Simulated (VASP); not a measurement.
**B: single point with PBE**

B:

```
B
1.0
     1.88551    0.00000    0.00000
     0.00000    1.88551    0.00000
     0.00000    0.00000    1.88551
B
1
Direct
  0.00000 0.00000 0.00000
```

* Program: VASP 6.6.1
* Task: single point
* Functional: PBE
* Potentials or basis: VASP PAW PBE potentials, release 64 (B)
* Cutoff: 520 eV
* k mesh: 9 × 9 × 9
* Occupations: fermi-dirac, width 0.05 eV
* Spin: no spin polarisation

| Item | Value |
| --- | --- |
| Pressure | 1.4 GPa |

Levels at points of the mesh, in eV from the Fermi level:
```csv
k point,band 1,band 2,band 3,band 4
"(0.00, 0.00, 0.00)",-15.88,13.50,13.50,13.50
```

Run time: 1.7 s on 1 thread of Intel(R) Xeon(R) Platinum 8559C (Emerald Rapids) (shared host), peak memory 0.1 GiB.

Caveat: the k points lie up to 0.37 Å⁻¹ apart.
